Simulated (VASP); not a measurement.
Runs of VASP 6.6.1 on In. Symmetry: C2/m, No. 12, monoclinic system. Conventional cell: a = 4.492 Å, b = 4.639 Å, c = 3.339 Å, α = 90.00°, β = 130.88°, γ = 90.00°. In (site symmetry 2/m) has 12 In at 3.23 to 3.43 Å within 4.2 Å. 

| smearing | gap on the mesh (eV) | pressure (GPa) |
| --- | --- | --- |
| gaussian 0.1 eV | none | 0.1 |
| fermi-dirac 0.6 eV | none | 1.3 |
| fermi-dirac 1 eV | none | (a) |
| gaussian 0.01 eV | none | 0.1 |
| gaussian 0.03 eV | none | 0.1 |

Alike in all rows: task single point; level r2SCAN; potentials or basis VASP PAW PBE potentials, release 64 (In_d); no spin polarisation; cell as given; k mesh 11 × 11 × 14; cutoff (eV) 520.

**Question.** Fill in the values left out.

**Answer.** (a) 3.2.

Caveats: the PAW data sets were made with another functional, which shifts forces and pressure a little; spin-orbit coupling is left out, which moves the levels of the heavy elements; so wide a smearing shifts energies and pressures (at least some runs); the cell stands under pressure (at least some runs).

A k mesh can miss the band edges, and the runs leave out spin-orbit coupling on In.

A gap of «none» marks levels without a gap at the run's occupations.

Cost: 5 timed runs behind this (r2SCAN single point) took 6.2 to 7.7 min of wall time each (median 6.9 min), on one MPI rank of Intel Xeon Platinum 8488C (Sapphire Rapids). Launch command: `mpirun -np 1 vasp_std > vasp.out`. The hosts were shared with other jobs.
